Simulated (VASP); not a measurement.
Runs of VASP 6.6.1 on Y. The structure is that of space group P6/mmm (No. 191), or close to it. The cells are those of the table. This isn't the form of Y at room conditions, which is hcp.

| task | cell | k mesh | gap on the mesh (eV) | pressure (GPa) |
| --- | --- | --- | --- | --- |
| single point | a = 5.685, b = 5.685, c = 3.546 Å, angles 90.0, 90.0, 120.0°, 3 atoms | 7 × 7 × 9 | none | 0.1 |
| single point | a = 5.448, b = 5.448, c = 3.398 Å, angles 90.0, 90.0, 120.0°, 3 atoms | 7 × 7 × 10 | none | 6.2 |
| single point | a = 5.608, b = 5.608, c = 3.498 Å, angles 90.0, 90.0, 120.0°, 3 atoms | 7 × 7 × 10 | none | (a) |
| relaxation of cell and atoms | relaxed from a = 5.714, b = 5.714, c = 3.503 Å, angles 90.0, 90.0, 120.0°, 3 atoms | 7 × 7 × 9 | none | 0.0 |
| single point | a = 5.529, b = 5.529, c = 3.449 Å, angles 90.0, 90.0, 120.0°, 3 atoms | 7 × 7 × 10 | none | 3.8 |
| single point | a = 5.833, b = 5.833, c = 3.638 Å, angles 90.0, 90.0, 120.0°, 3 atoms | 7 × 7 × 10 | none | -2.6 |
| single point | a = 5.904, b = 5.904, c = 3.683 Å, angles 90.0, 90.0, 120.0°, 3 atoms | 7 × 7 × 10 | none | (b) |
| single point | a = 5.685, b = 5.685, c = 3.546 Å, angles 90.0, 90.0, 120.0°, 3 atoms | 7 × 7 × 10 | none | 0.1 |
| single point | a = 5.760, b = 5.760, c = 3.593 Å, angles 90.0, 90.0, 120.0°, 3 atoms | 7 × 7 × 10 | none | -1.4 |

Alike in all rows: level r2SCAN; potentials or basis VASP PAW PBE potentials, release 64 (Y_sv); no spin polarisation; cutoff (eV) 550; smearing fermi-dirac 0.1 eV.

Problem. Estimate the missing entries.

Solution. (a) 1.8; (b) -3.7.

Caveats: the PAW data sets were made with another functional, which shifts forces and pressure a little; the cell stands under pressure (at least some runs); the cell stands under tension (at least some runs).

A k mesh can miss the band edges, and the runs leave out spin-orbit coupling on Y.

A gap of «none» marks levels without a gap at the run's occupations.

Wall-clock times with 3 atoms in the input: r2SCAN single point (8 runs), 9 to 17 min each; r2SCAN cell relaxation, 49 min. They ran on one MPI rank of virtual AMD Turin. Launch command: `mpirun -np 1 vasp_std > vasp.out`. This isn't a like-for-like benchmark. The hosts were shared with other jobs.
